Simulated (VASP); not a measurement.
# CoSn (P-62m) in VASP: further runs

CoSn is run at these levels: PBEsol; tasks: single point.

All numbers are computed with VASP 6.6.1; they aren't measurements. Logs are shortened: lines on timing, memory, paths and dates and some standing lists are left out, and cuts for length are marked.

## Step 1: The cell of the first run

It takes space group P-62m (No. 189, hexagonal). Conventional cell: a = 5.220 Å, b = 5.220 Å, c = 4.168 Å, α = 90.00°, β = 90.00°, γ = 120.00°. Within 3.3 Å of Co (site symmetry m2m) lie 6 Sn at 2.50 to 2.71 Å and 4 Co at 2.62 Å. Within 3.4 Å of Sn (site symmetry -6) lie 6 Co at 2.57 Å and 3 Sn at 3.01 Å. Within 3.3 Å of Sn (site symmetry -62m) lie 6 Co at 2.50 to 2.71 Å.

## Step 2: Single point, PBEsol (atoms displaced along a vibrational mode)

File INCAR:

```
  PREC = Accurate
  ENCUT = 520
  EDIFF = 1E-6
  ISMEAR = 0
  SIGMA = 0.15
  LREAL = False
  LASPH = True
  NELM = 100
  ALGO = Fast
  ISIF = 2
  LWAVE = False
  LCHARG = False
  GGA = PS
  NBANDS = 44
```

File KPOINTS:

```
Automatic mesh
0
Gamma
  12 12 12
```

File POSCAR:

```
CoSn
1.0
    5.2197158240      0.0000000000      0.0000000000
   -2.6098579120      4.5204065041      0.0000000000
    0.0000000000      0.0000000000      4.1684718855
Co Sn
3 3
Direct
    0.0000000000      0.5201160376      0.0000000000
    0.4798839624      0.4798839624      0.0000000000
    0.5201160376      0.0000000000      0.0000000000
    0.6666666667      0.3333333333      0.5000000000
    0.3333333333      0.6666666667      0.5000000000
    0.0000000000      0.0000000000      0.0000000000
```

Potentials or basis: VASP PAW PBE potentials, release 64 (Co, Sn_d).

On the command line:

```bash
> cat potpaw_PBE.64/Co/POTCAR potpaw_PBE.64/Sn_d/POTCAR > POTCAR
> mpirun -np 1 vasp_std > vasp.out
```

OUTCAR:

```text
PREC = Accurate
   ENCUT = 520
   EDIFF = 1E-6
   ISMEAR = 0
   LREAL = False
   LASPH = True
   NELM = 100
   ISIF = 2
   GGA = PS

 ion  position               nearest neighbor table
   1  0.000  0.520  0.000-   6 2.50   5 2.57   5 2.57   4 2.57   4 2.57   3 2.62   3 2.62   2 2.62
                             2 2.62   6 2.71
   2  0.480  0.480  0.000-   6 2.50   5 2.57   5 2.57   4 2.57   4 2.57   3 2.62   3 2.62   1 2.62
                             1 2.62   6 2.71
   3  0.520  0.000  0.000-   6 2.50   4 2.57   4 2.57   5 2.57   5 2.57   1 2.62   2 2.62   2 2.62
                             1 2.62   6 2.71
   4  0.667  0.333  0.500-   3 2.57   3 2.57   1 2.57   1 2.57   2 2.57   2 2.57   5 3.01   5 3.01
                             5 3.01   6 3.66   6 3.66   6 3.66   6 3.66   6 3.66   6 3.66
   5  0.333  0.667  0.500-   1 2.57   1 2.57   3 2.57   3 2.57   2 2.57   2 2.57   4 3.01   4 3.01
                             4 3.01   6 3.66   6 3.66   6 3.66   6 3.66   6 3.66   6 3.66
   6  0.000  0.000  0.000-   1 2.50   2 2.50   3 2.50   1 2.71   2 2.71   3 2.71   5 3.66   4 3.66
                             5 3.66   4 3.66   5 3.66   4 3.66   4 3.66   5 3.66   4 3.66   5 3.66

  LATTYP: Found a hexagonal cell.
 ALAT       =     5.2197158240
 C/A-ratio  =     0.7986013082

  Lattice vectors:

 A1 = (   5.2197158240,   0.0000000000,   0.0000000000)
 A2 = (  -2.6098579120,   4.5204065041,   0.0000000000)
 A3 = (   0.0000000000,   0.0000000000,   4.1684718855)

Analysis of symmetry for initial positions (statically):
=====================================================================
 Subroutine PRICEL returns:
 Original cell was already a primitive cell.

 Routine SETGRP: Setting up the symmetry group for a
 hexagonal supercell.

 Subroutine GETGRP returns: Found 12 space group operations
 (whereof 12 operations were pure point group operations)
 out of a pool of 24 trial point group operations.

The static configuration has the point symmetry D_3h.

Analysis of symmetry for dynamics (positions and initial velocities):
=====================================================================
 Subroutine PRICEL returns:
 Original cell was already a primitive cell.

 Routine SETGRP: Setting up the symmetry group for a
 hexagonal supercell.

 Subroutine GETGRP returns: Found 12 space group operations
 (whereof 12 operations were pure point group operations)
 out of a pool of 24 trial point group operations.

The dynamic configuration has the point symmetry D_3h.

 Subroutine INISYM returns: Found 12 space group operations
 (whereof 12 operations are pure point group operations),
 and found     1 'primitive' translations
[... 103 lines left out ...]
   EDIFF  = 0.1E-05   stopping-criterion for ELM
   LREAL  =      F    real-space projection
   EDIFFG = 0.1E-04   stopping-criterion for IOM
   NSW    =      0    number of steps for IOM
   IBRION =     -1    ionic relax: 0-MD 1-quasi-New 2-CG
   NFREE  =      0    steps in history (QN), initial steepest desc. (CG)
   ISIF   =      2    stress and relaxation
   ISYM   =      2    0-nonsym 1-usesym 2-fastsym
   POTIM  = 0.5000    time-step for ionic-motion
   TEBEG  =    0.0;   TEEND  =   0.0 temperature during run
   PSTRESS=    0.0 pullay stress
   NELECT =      69.0000    total number of electrons
   NUPDOWN=      -1.0000    fix difference up-down
   EMIN   =  10.00;   EMAX   =-10.00  energy-range for DOS
   EFERMI =   0.00;   METHOD = LEGACY
   ISMEAR =     0;   SIGMA  =   0.15  broadening in eV -4-tet -1-fermi 0-gaus
   EFERMI_NEDOS =   21; number of points for ismear=-14 and -15
   IALGO  =     68    algorithm
   IMIX   =      4    mixing-type and parameters
     AMIX     =   0.40;   BMIX     =  1.00
     AMIX_MAG =   1.60;   BMIX_MAG =  1.00
  volume/ion in A,a.u.               =      16.39       110.62
  Fermi-wavevector in a.u.,A,eV,Ry     =   1.454646  2.748883 28.789877  2.115996
  Thomas-Fermi vector in A             =   2.571773
   LORBIT       =      0    0 simple, 1 ext, 2 COOP (PROOUT), +10 PAW based schemes
   GGA     = PS    functional components
   LHFCALC =     F    Hartree Fock is set to
   AEXX    =    0.0000 exact exchange contribution
   IVDW    =     0    specifies the selected vdW correction
   LEPSILON=     F    determine dielectric tensor
   LRPA    =     F    only Hartree local field effects (RPA)
 non-spin polarized calculation
 RMM-DIIS sequential band-by-band and
 Gauss-broadening in eV      SIGMA  =   0.15
  energy-cutoff  :      520.00
  volume of cell :       98.36
 maximum number of plane-waves:      2674
 NGX is ok and might be reduce to    40
   NGX = 19   NGY = 19   NGZ = 15

 number of electron      68.9999994 magnetization

 Free energy of the ion-electron system (eV)
  ---------------------------------------------------
  ext. energy  EPLUGINS =         0.00000000
  ---------------------------------------------------
  free energy    TOTEN  =       -36.94406679 eV

  energy without entropy =      -36.90866096  energy(sigma->0) =      -36.92636388

 E-fermi :  10.1826     XC(G=0): -12.0951

 val. band max:       10.1696365992   @ k =   0.4167   0.1667   0.3333
 cond. band min:      10.1858583078   @ k =   0.1667   0.0833   0.3333
 fundamental gap:      0.0162217086
 Fermi energy:        10.1825574038

 k-point     1 :       0.0000    0.0000    0.0000
  band No.  band energies     occupation
      1     -11.1543      2.00000
      2     -11.1010      2.00000
      3     -11.1010      2.00000
      4     -11.0428      2.00000
      5     -11.0428      2.00000
      6     -11.0093      2.00000
[... 1117 lines left out ...]
     43      14.8918      0.00000
     44      16.3450      0.00000

 [... further k-points ...]
[... 5 lines left out ...]
  --------------------------------------------------------------------------------------
  -------------------------------------------------------------------------------------
  Total        0.4543951      0.4543951     -0.2547360      0.0000000      0.0000000     -0.0000000
  in kB        7.4018967      7.4018967     -4.1495366      0.0000000      0.0000000     -0.0000000
  external PRESSURE =       3.5514189 kB  Pullay stress =       0.0000000 kB

 VOLUME and BASIS-vectors are now :
 -----------------------------------------------------------------------------
  energy-cutoff  :      520.00
  volume of cell :       98.36
      direct lattice vectors                 reciprocal lattice vectors
     5.219715824  0.000000000  0.000000000     0.191581311  0.110609521  0.000000000
    -2.609857912  4.520406504  0.000000000     0.000000000  0.221219043  0.000000000
     0.000000000  0.000000000  4.168471885     0.000000000  0.000000000  0.239896064

 POSITION                                       TOTAL-FORCE (eV/Angst)
 -----------------------------------------------------------------------------------
     -1.35743      2.35114      0.00000         0.150566     -0.260788     -0.000000
      1.25243      2.16927      0.00000         0.150566      0.260788      0.000000
      2.71486      0.00000      0.00000        -0.301132     -0.000000     -0.000000
      2.60986      1.50680      2.08424        -0.000000     -0.000000     -0.000000
     -0.00000      3.01360      2.08424        -0.000000     -0.000000     -0.000000
      0.00000      0.00000      0.00000        -0.000000     -0.000000     -0.000000
 -----------------------------------------------------------------------------------
    total drift:                                0.000002      0.000003     -0.000000

  FREE ENERGIE OF THE ION-ELECTRON SYSTEM (eV)
  ---------------------------------------------------
  free  energy   TOTEN  =       -36.9440667909 eV

  energy  without entropy=      -36.9086609625  energy(sigma->0) =      -36.92636388
```

OSZICAR:

```text
N       E                     dE             d eps       ncg     rms          rms(c)
DAV:   1     0.697058591713E+03    0.69706E+03   -0.31300E+04 11784   0.251E+03
DAV:   2     0.705326370256E+02   -0.62653E+03   -0.60676E+03 11704   0.609E+02
DAV:   3    -0.344219225717E+02   -0.10495E+03   -0.10173E+03 11928   0.226E+02
DAV:   4    -0.399210922203E+02   -0.54992E+01   -0.54546E+01 13304   0.580E+01
DAV:   5    -0.400898057889E+02   -0.16871E+00   -0.16864E+00 16020   0.928E+00    0.164E+01
RMM:   6    -0.422464994432E+02   -0.21567E+01   -0.36403E+01 12690   0.409E+01    0.174E+01
RMM:   7    -0.372696007961E+02    0.49769E+01   -0.11140E+01 12646   0.250E+01    0.469E+00
RMM:   8    -0.369423172757E+02    0.32728E+00   -0.88287E-01 13529   0.512E+00    0.907E-01
RMM:   9    -0.369426075811E+02   -0.29031E-03   -0.17218E-01 16498   0.229E+00    0.289E-01
RMM:  10    -0.369436847967E+02   -0.10772E-02   -0.33367E-02 18517   0.986E-01    0.178E-01
RMM:  11    -0.369439494843E+02   -0.26469E-03   -0.60882E-03 19549   0.460E-01    0.117E-01
RMM:  12    -0.369440284159E+02   -0.78932E-04   -0.13831E-03 20488   0.184E-01    0.322E-02
RMM:  13    -0.369440595307E+02   -0.31115E-04   -0.31205E-04 21220   0.812E-02    0.174E-02
RMM:  14    -0.369440640785E+02   -0.45479E-05   -0.60966E-05 18658   0.408E-02    0.696E-03
RMM:  15    -0.369440663966E+02   -0.23181E-05   -0.22667E-05 16717   0.210E-02    0.288E-03
RMM:  16    -0.369440667909E+02   -0.39423E-06   -0.55338E-06  9063   0.126E-02
   1 F= -.36944067E+02 E0= -.36926364E+02  d E =-.354058E-01
```

stdout:

```text
POSCAR found type information on POSCAR CoSn
 POSCAR found :  2 types and       6 ions
 scaLAPACK will be used
 -----------------------------------------------------------------------------
|                                                                             |
|                                                                             |
|     You enforced a specific xc type in the INCAR file but a different       |
|     I HOPE YOU KNOW WHAT YOU ARE DOING!                                     |
|                                                                             |
 -----------------------------------------------------------------------------

 LDA part: xc-table for (Slater+PW92), standard interpolation
 POSCAR, INCAR and KPOINTS ok, starting setup
 FFT: planning ... GRIDC
 FFT: planning ... GRID_SOFT
 FFT: planning ... GRID
 WAVECAR not read
 entering main loop
WARNING in EDDRMM: call to ZHEGV failed, returncode =   8  4     41
WARNING in EDDRMM: call to ZHEGV failed, returncode =   8  4     42
WARNING in EDDRMM: call to ZHEGV failed, returncode =   8  4     43
WARNING in EDDRMM: call to ZHEGV failed, returncode =   8  4     42
WARNING in EDDRMM: call to ZHEGV failed, returncode =   8  4     42
```

Wall time 14 min (1 thread of Oxide Virtual Turin-like, shared host); peak memory 0.51 GiB.

Results:

```yaml
Free_energy: -36.9441 eV
Pressure: 0.4 GPa
Largest_force: 0.301 eV/Å
Band_gap_on_the_k_mesh: zero (an odd number of electrons rules out a gap without spin polarisation)
```

Forces on the atoms (eV/Å):
```
Co   0.151 -0.261  0.000
Co   0.151  0.261  0.000
Co  -0.301  0.000  0.000
Sn   0.000  0.000  0.000
Sn   0.000  0.000  0.000
Sn   0.000  0.000  0.000
```

Caveat: the cell differs from its parent crystal (atoms displaced along a vibrational mode); the PAW data sets were made with another functional, which shifts forces and pressure a little; spin-orbit coupling is left out, which moves the levels of the heavy elements; the run has no spin polarisation.

## Step 3: Single point, PBEsol (atoms displaced along a vibrational mode)

File INCAR:

```
SYSTEM = CoSn
  PREC = Accurate
  ENCUT = 520
  EDIFF = 1E-6
  ISMEAR = 0
  SIGMA = 0.15
  LREAL = .FALSE.
  LASPH = .TRUE.
  NELM = 80
  ALGO = Fast
  ISIF = 2
  LWAVE = .FALSE.
  LCHARG = .TRUE.
  GGA = PS
  LELF = .TRUE.
  LVHAR = .TRUE.
  NBANDS = 44
```

File KPOINTS:

```
Automatic mesh
0
G
  12 12 12
  0 0 0
```

POSCAR: that of step 2 with these lines changed.

```diff
@@ -8,5 +8,5 @@
 Direct
-    0.0000000000      0.5201160376      0.0000000000
-    0.4798839624      0.4798839624      0.0000000000
-    0.5201160376      0.0000000000      0.0000000000
+    0.0000000000      0.5143685983      0.0000000000
+    0.4856314017      0.4856314017      0.0000000000
+    0.5143685983      0.0000000000      0.0000000000
     0.6666666667      0.3333333333      0.5000000000
```

Potentials or basis: VASP PAW PBE potentials, release 64 (Co, Sn_d).

On the command line:

```bash
> cat potpaw_PBE.64/Co/POTCAR potpaw_PBE.64/Sn_d/POTCAR > POTCAR
> mpirun -np 1 vasp_std > vasp.out
```

OUTCAR:

```text
SYSTEM = CoSn
   PREC = Accurate
   ENCUT = 520
   EDIFF = 1E-6
   ISMEAR = 0
   LREAL = .FALSE.
   LASPH = .TRUE.
   NELM = 80
   ISIF = 2
   GGA = PS

 ion  position               nearest neighbor table
   1  0.000  0.514  0.000-   6 2.53   5 2.57   5 2.57   4 2.57   4 2.57   3 2.61   3 2.61   2 2.61
                             2 2.61   6 2.68
   2  0.486  0.486  0.000-   6 2.53   5 2.57   5 2.57   4 2.57   4 2.57   3 2.61   3 2.61   1 2.61
                             1 2.61   6 2.68
   3  0.514  0.000  0.000-   6 2.53   4 2.57   4 2.57   5 2.57   5 2.57   1 2.61   2 2.61   2 2.61
                             1 2.61   6 2.68
   4  0.667  0.333  0.500-   3 2.57   3 2.57   1 2.57   1 2.57   2 2.57   2 2.57   5 3.01   5 3.01
                             5 3.01   6 3.66   6 3.66   6 3.66   6 3.66   6 3.66   6 3.66
[... 1342 lines left out ...]
  Total        0.2014206      0.2014206     -0.0903503     -0.0000000      0.0000000      0.0000000
  in kB        3.2810522      3.2810522     -1.4717660     -0.0000000      0.0000000      0.0000000
  external PRESSURE =       1.6967794 kB  Pullay stress =       0.0000000 kB

 VOLUME and BASIS-vectors are now :
 -----------------------------------------------------------------------------
  energy-cutoff  :      520.00
  volume of cell :       98.36
      direct lattice vectors                 reciprocal lattice vectors
     5.219715824  0.000000000  0.000000000     0.191581311  0.110609521  0.000000000
    -2.609857912  4.520406504  0.000000000     0.000000000  0.221219043  0.000000000
     0.000000000  0.000000000  4.168471885     0.000000000  0.000000000  0.239896064

 POSITION                                       TOTAL-FORCE (eV/Angst)
 -----------------------------------------------------------------------------------
     -1.34243      2.32516      0.00000         0.083611     -0.144819      0.000000
      1.26743      2.19525      0.00000         0.083611      0.144819      0.000000
      2.68486      0.00000      0.00000        -0.167223     -0.000000      0.000000
      2.60986      1.50680      2.08424        -0.000000     -0.000000      0.000000
     -0.00000      3.01360      2.08424         0.000000     -0.000000      0.000000
      0.00000      0.00000      0.00000         0.000000     -0.000000      0.000000
 -----------------------------------------------------------------------------------
    total drift:                                0.000001      0.000002     -0.000000

  FREE ENERGIE OF THE ION-ELECTRON SYSTEM (eV)
  ---------------------------------------------------
  free  energy   TOTEN  =       -36.9646995651 eV

  energy  without entropy=      -36.9277446402  energy(sigma->0) =      -36.94622210
```

OSZICAR:

```text
N       E                     dE             d eps       ncg     rms          rms(c)
DAV:   1     0.696900038798E+03    0.69690E+03   -0.31301E+04 11768   0.251E+03
DAV:   2     0.704366732684E+02   -0.62646E+03   -0.60672E+03 11704   0.608E+02
DAV:   3    -0.344685933493E+02   -0.10491E+03   -0.10171E+03 11916   0.226E+02
DAV:   4    -0.399360693076E+02   -0.54675E+01   -0.54221E+01 13288   0.579E+01
DAV:   5    -0.401031664914E+02   -0.16710E+00   -0.16703E+00 15908   0.926E+00    0.163E+01
RMM:   6    -0.420913042549E+02   -0.19881E+01   -0.35542E+01 12667   0.404E+01    0.171E+01
RMM:   7    -0.372925770994E+02    0.47987E+01   -0.10843E+01 12651   0.247E+01    0.473E+00
RMM:   8    -0.369621695448E+02    0.33041E+00   -0.89636E-01 13519   0.519E+00    0.882E-01
RMM:   9    -0.369633348955E+02   -0.11654E-02   -0.17232E-01 16597   0.230E+00    0.305E-01
RMM:  10    -0.369643455515E+02   -0.10107E-02   -0.33641E-02 18412   0.992E-01    0.185E-01
RMM:  11    -0.369645592693E+02   -0.21372E-03   -0.63336E-03 19043   0.483E-01    0.119E-01
RMM:  12    -0.369646588070E+02   -0.99538E-04   -0.16408E-03 20411   0.199E-01    0.337E-02
RMM:  13    -0.369646925445E+02   -0.33737E-04   -0.37865E-04 21036   0.880E-02    0.188E-02
RMM:  14    -0.369646971454E+02   -0.46009E-05   -0.67766E-05 19091   0.406E-02    0.111E-02
RMM:  15    -0.369646992551E+02   -0.21097E-05   -0.21093E-05 16444   0.228E-02    0.423E-03
RMM:  16    -0.369646995651E+02   -0.31001E-06   -0.69406E-06 11581   0.152E-02
   1 F= -.36964700E+02 E0= -.36946222E+02  d E =-.369549E-01
```

It took 17 min on 1 thread of Oxide Virtual Turin-like, shared host; peak memory 0.51 GiB.

Results:

```yaml
Free_energy: -36.9647 eV
Pressure: 0.2 GPa
Largest_force: 0.167 eV/Å
Band_gap_on_the_k_mesh: zero (an odd number of electrons rules out a gap without spin polarisation)
```

Forces on the atoms (eV/Å):
```
Co   0.084 -0.145  0.000
Co   0.084  0.145  0.000
Co  -0.167  0.000  0.000
Sn   0.000  0.000  0.000
Sn   0.000  0.000  0.000
Sn   0.000  0.000  0.000
```

Stress tensor (GPa, compression positive):
```
 0.33  0.00  0.00
 0.00  0.33  0.00
 0.00  0.00 -0.15
```

Caveat: the cell differs from its parent crystal (atoms displaced along a vibrational mode); the PAW data sets were made with another functional, which shifts forces and pressure a little; spin-orbit coupling is left out, which moves the levels of the heavy elements; the run has no spin polarisation. Spin polarisation is off, so any magnetic state and its effect on volume and gap are missing.

## Step 4: Single point, PBEsol (atoms displaced along a vibrational mode)

File INCAR:

```
SYSTEM = CoSn
PREC = Accurate
ENCUT = 520
EDIFF = 1E-6
ISMEAR = 0
SIGMA = 0.15
LREAL = .FALSE.
LASPH = .TRUE.
NELM = 100
ALGO = Fast
ISIF = 2
LWAVE = .FALSE.
LCHARG = .FALSE.
GGA = PS
NBANDS = 44
```

File KPOINTS:

```
regular mesh
0
G
  12 12 12
  0 0 0
```

POSCAR: that of step 3 with these lines changed.

```diff
@@ -8,5 +8,5 @@
 Direct
-    0.0000000000      0.5143685983      0.0000000000
-    0.4856314017      0.4856314017      0.0000000000
-    0.5143685983      0.0000000000      0.0000000000
+    0.0000000000      0.4770102427      0.0000000000
+    0.5229897573      0.5229897573      0.0000000000
+    0.4770102427      0.0000000000      0.0000000000
     0.6666666667      0.3333333333      0.5000000000
```

On the command line:

```bash
> cat potpaw_PBE.64/Co/POTCAR potpaw_PBE.64/Sn_d/POTCAR > POTCAR
> mpirun -np 1 vasp_std > vasp.out
```

Run time: 10 min. Hardware: 1 thread of Oxide Virtual Turin-like, shared host; peak memory 0.51 GiB.

The run converged. Its results:

```
Free energy            : -36.9286 eV
Pressure               : 0.5 GPa
Largest force          : 0.390 eV/Å
Band gap on the k mesh : zero (an odd number of electrons rules out a gap without spin polarisation)
```

Forces on the atoms (eV/Å):
```
Co  -0.195  0.338  0.000
Co  -0.195 -0.338  0.000
Co   0.390  0.000  0.000
Sn   0.000  0.000  0.000
Sn   0.000  0.000  0.000
Sn   0.000  0.000  0.000
```

Stress tensor (GPa, compression positive):
```
 1.02  0.00  0.00
 0.00  1.02  0.00
 0.00  0.00 -0.57
```

Levels at points of the mesh, in eV from the Fermi level:
| k point | band 31 | band 32 | band 33 | band 34 | band 35 | band 36 | band 37 | band 38 |
| --- | --- | --- | --- | --- | --- | --- | --- | --- |
| (0.00, 0.00, 0.00) | -0.55 | -0.55 | -0.44 | -0.44 | 0.41 | 0.69 | 1.37 | 1.37 |
| (0.50, 0.00, 0.00) | -0.78 | -0.48 | -0.45 | 0.70 | 1.05 | 1.82 | 1.87 | 2.63 |
| (0.00, 0.00, 0.50) | -0.98 | -0.83 | -0.52 | -0.52 | -0.49 | -0.49 | 0.15 | 0.47 |
| (0.50, 0.00, 0.50) | -1.00 | -0.73 | -0.59 | -0.54 | -0.53 | -0.08 | 0.53 | 1.27 |

Caveat: the cell differs from its parent crystal (atoms displaced along a vibrational mode); the PAW data sets were made with another functional, which shifts forces and pressure a little; spin-orbit coupling is left out, which moves the levels of the heavy elements; the run has no spin polarisation. Spin polarisation is off, so any magnetic state and its effect on volume and gap are missing.

[end of part 1 of 2]
